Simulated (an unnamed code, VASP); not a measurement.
PdPt3Se8: VASP beside the unnamed code

```
Pd Pt Se
1.0
     7.52776    0.00000    0.00000
    -3.76388    6.51924    0.00000
     0.00000    0.00000    5.89300
Pd Pt Se
1 3 8
Cartesian
  0.0000 0.0000 0.0000
  -1.8819 3.2596 0.0000
  1.8819 3.2596 0.0000
  3.7639 0.0000 0.0000
  0.0000 4.3462 4.5648
  1.8819 1.0865 4.5648
  3.7639 4.3462 4.5648
  5.6458 1.0865 4.5648
  -1.8819 5.4327 1.3282
  0.0000 2.1731 1.3282
  1.8819 5.4327 1.3282
  3.7639 2.1731 1.3282
```

Alike in both runs: task single point; functional PBE; k mesh 3 × 3 × 4; occupations gaussian, width 0.1 eV; no spin polarisation.

|  | VASP | unnamed code |
| --- | --- | --- |
| version | VASP 6.6.1 | unnamed code |
| potentials or method | VASP PAW PBE potentials, release 64 (Pd, Pt, Se), cutoff 500 eV | scalar-relativistic, plane waves, PAW |
| valence electrons in the cell | 88 | 200 |

```csv
,VASP,unnamed code,unnamed code less VASP
gap on the k mesh at the Fermi level (eV),0.45,0.46,+0.008
least direct gap on the mesh (eV),0.70,0.71,+0.009
pressure (GPa),-1.5,-1.5,+0.03
"traceless stress, the component that is largest in VASP (GPa)",-0.13,-0.14,-0.002
rms of the force components (eV/Å),0.143,0.142,-0.0008
```

Atom by atom the forces differ by 0.001 eV/Å (rms over components). VASP's potentials hold 88 valence electrons a cell and the unnamed code's 200, so a difference there can come from the potentials and not from the codes.

Neither program's run includes spin-orbit coupling.

How long it took:

- unnamed code: 19 s of wall time on 1 thread of an AMD EPYC 7R43 (Zen 3), started by `dft run input.yaml --threads 1 --pin off --max-ram 2560MiB --backend cpu --events-out ev --progress --plain --runs-dir out`.

Each time is that of a single run on a host shared with other jobs, which can slow it. A time includes anything else that the run computed. The unnamed code was a development build. These times show the scale of the cost.
